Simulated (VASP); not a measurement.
# TlCl (Pm-3m) in VASP: a series of runs, part 2 of 2

VASP 6.6.1. The steps go on from the part before.

### 4 Single point, PBE (29.31 Å³/atom)

This run uses another cell than the first one, of 29.31 Å³/atom.

File INCAR:

```
PREC = Accurate
ENCUT = 500
EDIFF = 1E-6
ISMEAR = -1
SIGMA = 0.05
LREAL = False
LASPH = True
NELM = 120
ALGO = Normal
ISIF = 2
LWAVE = False
LCHARG = False
GGA = PE
NBANDS = 17
GGA_COMPAT = False
```

File KPOINTS:

```
Automatic mesh
0
Gamma
  7 7 7
```

File POSCAR:

```
TlCl
1.0
    3.8844531542      0.0000000000      0.0000000000
    0.0000000000      3.8844531542      0.0000000000
    0.0000000000      0.0000000000      3.8844531542
Tl Cl
1 1
Direct
    0.0000000000      0.0000000000      0.0000000000
    0.5000000000      0.5000000000      0.5000000000
```

Potentials or basis: VASP PAW PBE potentials, release 64 (Tl_d, Cl).

Command:

```
$ cat potpaw_PBE.64/Tl_d/POTCAR potpaw_PBE.64/Cl/POTCAR > POTCAR
$ mpirun -np 1 vasp_std > vasp.out
```

OUTCAR:

```text
PREC = Accurate
   ENCUT = 500
   EDIFF = 1E-6
   ISMEAR = -1
   LREAL = False
   LASPH = True
   NELM = 120
   ISIF = 2
   GGA = PE

 ion  position               nearest neighbor table
   1  0.000  0.000  0.000-   2 3.36   2 3.36   2 3.36   2 3.36   2 3.36   2 3.36   2 3.36   2 3.36

   2  0.500  0.500  0.500-   1 3.36   1 3.36   1 3.36   1 3.36   1 3.36   1 3.36   1 3.36   1 3.36

  LATTYP: Found a simple cubic cell.
 ALAT       =     3.8844531542

  Lattice vectors:

 A1 = (   3.8844531542,   0.0000000000,   0.0000000000)
 A2 = (   0.0000000000,   3.8844531542,   0.0000000000)
 A3 = (   0.0000000000,   0.0000000000,   3.8844531542)

Analysis of symmetry for initial positions (statically):
=====================================================================
 Subroutine PRICEL returns:
 Original cell was already a primitive cell.

 Routine SETGRP: Setting up the symmetry group for a
 simple cubic supercell.

 Subroutine GETGRP returns: Found 48 space group operations
 (whereof 48 operations were pure point group operations)
 out of a pool of 48 trial point group operations.

The static configuration has the point symmetry O_h .

Analysis of symmetry for dynamics (positions and initial velocities):
=====================================================================
 Subroutine PRICEL returns:
 Original cell was already a primitive cell.

 Routine SETGRP: Setting up the symmetry group for a
 simple cubic supercell.

 Subroutine GETGRP returns: Found 48 space group operations
 (whereof 48 operations were pure point group operations)
 out of a pool of 48 trial point group operations.

The dynamic configuration has the point symmetry O_h .

 Subroutine INISYM returns: Found 48 space group operations
 (whereof 48 operations are pure point group operations),
 and found     1 'primitive' translations

----------------------------------------------------------------------------------------

                                     Primitive cell

  volume of cell :      58.6124

  direct lattice vectors                    reciprocal lattice vectors
     3.884453154  0.000000000  0.000000000     0.257436494  0.000000000  0.000000000
     0.000000000  3.884453154  0.000000000     0.000000000  0.257436494  0.000000000
     0.000000000  0.000000000  3.884453154     0.000000000  0.000000000  0.257436494

  length of vectors
     3.884453154  3.884453154  3.884453154     0.257436494  0.257436494  0.257436494

  position of ions in fractional coordinates (direct lattice)
     0.000000000  0.000000000  0.000000000
     0.500000000  0.500000000  0.500000000

  ion indices of the primitive-cell ions
   primitive index   ion index
                 1           1
                 2           2

----------------------------------------------------------------------------------------

 KPOINTS: Automatic mesh

Automatic generation of k-mesh.
 Grid dimensions read from file:
 generate k-points for:    7    7    7

 Generating k-lattice:

  Cartesian coordinates                     Fractional coordinates (reciprocal lattice)
     0.036776642  0.000000000  0.000000000     0.142857143  0.000000000  0.000000000
     0.000000000  0.036776642  0.000000000     0.000000000  0.142857143  0.000000000
     0.000000000  0.000000000  0.036776642     0.000000000  0.000000000  0.142857143

  Length of vectors
     0.036776642  0.036776642  0.036776642

  Shift w.r.t. Gamma in fractional coordinates (k-lattice)
     0.000000000  0.000000000  0.000000000

 Subroutine IBZKPT returns following result:
 ===========================================

 Found     20 irreducible k-points:

 Following reciprocal coordinates:
            Coordinates               Weight
  0.000000  0.000000  0.000000      1.000000
  0.142857  0.000000  0.000000      6.000000
  0.285714  0.000000  0.000000      6.000000
  0.428571  0.000000  0.000000      6.000000
  0.142857  0.142857  0.000000     12.000000
  0.285714  0.142857  0.000000     24.000000
[... 12 lines left out ...]
  0.428571  0.428571  0.285714     24.000000
  0.428571  0.428571  0.428571      8.000000
   k-points           NKPTS =     20   k-points in BZ     NKDIM =     20   number of bands    NBANDS=     17
   number of dos      NEDOS =    301   number of ions     NIONS =      2
   total plane-waves  NPLWV =  21952
   dimension x,y,z NGX =    28 NGY =   28 NGZ =   28
   dimension x,y,z NGXF=    56 NGYF=   56 NGZF=   56
   ions per type =               1   1
   NGX,Y,Z   is equivalent  to a cutoff of  11.98, 11.98, 11.98 a.u.
   NGXF,Y,Z  is equivalent  to a cutoff of  23.97, 23.97, 23.97 a.u.
 SYSTEM =  unknown system
   PREC   = accura    normal or accurate (medium, high low for compatibility)
   ISTART =      0    job   : 0-new  1-cont  2-samecut
   ICHARG =      2    charge: 1-file 2-atom 10-const
   ISPIN  =      1    spin polarized calculation?
   LNONCOLLINEAR =      F non collinear calculations
   LSORBIT =      F    spin-orbit coupling
   LASPH  =      T    aspherical Exc in radial PAW
   ENCUT  =  500.0 eV  36.75 Ry    6.06 a.u.   7.08  7.08  7.08*2*pi/ulx,y,z
   NELM   =    120;   NELMIN=  2; NELMDL= -5     # of ELM steps
   EDIFF  = 0.1E-05   stopping-criterion for ELM
   LREAL  =      F    real-space projection
   EDIFFG = 0.1E-04   stopping-criterion for IOM
   NSW    =      0    number of steps for IOM
   IBRION =     -1    ionic relax: 0-MD 1-quasi-New 2-CG
   NFREE  =      0    steps in history (QN), initial steepest desc. (CG)
   ISIF   =      2    stress and relaxation
   ISYM   =      2    0-nonsym 1-usesym 2-fastsym
   POTIM  = 0.5000    time-step for ionic-motion
   TEBEG  =    0.0;   TEEND  =   0.0 temperature during run
   PSTRESS=    0.0 pullay stress
   NELECT =      20.0000    total number of electrons
   NUPDOWN=      -1.0000    fix difference up-down
   EMIN   =  10.00;   EMAX   =-10.00  energy-range for DOS
   EFERMI =   0.00;   METHOD = LEGACY
   ISMEAR =    -1;   SIGMA  =   0.05  broadening in eV -4-tet -1-fermi 0-gaus
   EFERMI_NEDOS =   21; number of points for ismear=-14 and -15
   IALGO  =     38    algorithm
   IMIX   =      4    mixing-type and parameters
     AMIX     =   0.40;   BMIX     =  1.00
     AMIX_MAG =   1.60;   BMIX_MAG =  1.00
  volume/ion in A,a.u.               =      29.31       197.77
  Fermi-wavevector in a.u.,A,eV,Ry     =   1.143988  2.161825 17.806072  1.308709
  Thomas-Fermi vector in A             =   2.280682
   LORBIT       =      0    0 simple, 1 ext, 2 COOP (PROOUT), +10 PAW based schemes
   GGA     = PE    functional components
   LHFCALC =     F    Hartree Fock is set to
   AEXX    =    0.0000 exact exchange contribution
   IVDW    =     0    specifies the selected vdW correction
   LEPSILON=     F    determine dielectric tensor
   LRPA    =     F    only Hartree local field effects (RPA)
 non-spin polarized calculation
  energy-cutoff  :      500.00
  volume of cell :       58.61
 maximum number of plane-waves:      1503
   NGX = 15   NGY = 15   NGZ = 15

 number of electron      19.9999997 magnetization

 Free energy of the ion-electron system (eV)
  ---------------------------------------------------
  ext. energy  EPLUGINS =         0.00000000
  ---------------------------------------------------
  free energy    TOTEN  =        -6.01513955 eV

  energy without entropy =       -6.01513955  energy(sigma->0) =       -6.01513955

 E-fermi :   3.2211     XC(G=0):  -8.9484

 val. band max:        2.1345530241   @ k =   0.4286   0.0000   0.0000
 cond. band min:       4.7273197194   @ k =   0.4286   0.0000   0.0000
 fundamental gap:      2.5927666954
 Fermi energy:         3.2211075427

 k-point     1 :       0.0000    0.0000    0.0000
  band No.  band energies     occupation
      1     -11.2578      2.00000
      2      -7.5747      2.00000
      3      -7.5747      2.00000
      4      -7.3556      2.00000
      5      -7.3556      2.00000
      6      -7.3556      2.00000
[... 9 lines left out ...]
     16      14.4112      0.00000
     17      16.4674      0.00000
[... 361 lines left out ...]
 k-point    20 :       0.4286    0.4286    0.4286
  band No.  band energies     occupation
      1     -10.7959      2.00000
      2      -7.5022      2.00000
      3      -7.5022      2.00000
      4      -7.4815      2.00000
      5      -7.3098      2.00000
      6      -7.3098      2.00000
[... 9 lines left out ...]
     16      14.6181      0.00000
     17      19.2668      0.00000

------------------------ aborting loop because EDIFF is reached ----------------------------------------

  FORCE on cell =-STRESS in cart. coord.  units (eV):
  Direction    XX          YY          ZZ          XY          YZ          ZX
  --------------------------------------------------------------------------------------
  -------------------------------------------------------------------------------------
  Total        0.0748706      0.0748706      0.0748706      0.0000000     -0.0000000      0.0000000
  in kB        2.0465975      2.0465975      2.0465975      0.0000000     -0.0000000      0.0000000
  external PRESSURE =       2.0465975 kB  Pullay stress =       0.0000000 kB

 VOLUME and BASIS-vectors are now :
 -----------------------------------------------------------------------------
  energy-cutoff  :      500.00
  volume of cell :       58.61
      direct lattice vectors                 reciprocal lattice vectors
     3.884453154  0.000000000  0.000000000     0.257436494  0.000000000  0.000000000
     0.000000000  3.884453154  0.000000000     0.000000000  0.257436494  0.000000000
     0.000000000  0.000000000  3.884453154     0.000000000  0.000000000  0.257436494

 POSITION                                       TOTAL-FORCE (eV/Angst)
 -----------------------------------------------------------------------------------
      0.00000      0.00000      0.00000         0.000000      0.000000      0.000000
      1.94223      1.94223      1.94223         0.000000      0.000000      0.000000
 -----------------------------------------------------------------------------------
    total drift:                               -0.000000      0.000000      0.000000

  FREE ENERGIE OF THE ION-ELECTRON SYSTEM (eV)
  ---------------------------------------------------
  free  energy   TOTEN  =        -6.0151395545 eV

  energy  without entropy=       -6.0151395545  energy(sigma->0) =       -6.01513955
```

It took 22 s on 1 thread of Intel Xeon 8259CL, shared host; peak memory 0.16 GiB.

What came out:

- Free energy: -6.0151 eV
- Pressure: 0.2 GPa
- Band gap on the k mesh: 2.59 eV

Caveat: spin-orbit coupling is left out, which moves the levels of the heavy elements; an odd mesh through Γ misses points on the zone boundary, where band edges can lie.

### 5 The runs side by side

| cell | gap on the mesh (eV) | pressure (GPa) |
| --- | --- | --- |
| a = 3.756 Å, 2 atoms | 2.46 | 3.2 |
| a = 3.808 Å, 2 atoms | 2.52 | 1.8 |
| a = 3.884 Å, 2 atoms | 2.59 | 0.2 |

Alike in all rows: task single point; level PBE; potentials or basis VASP PAW PBE potentials, release 64 (Tl_d, Cl); no spin polarisation; k mesh 7 × 7 × 7; cutoff (eV) 500; smearing fermi-dirac 0.05 eV.

Caveats: spin-orbit coupling is left out, which moves the levels of the heavy elements; an odd mesh through Γ misses points on the zone boundary, where band edges can lie; the cell stands under pressure (at least some runs).

Absolute energies hang on the potentials; compare differences alone.
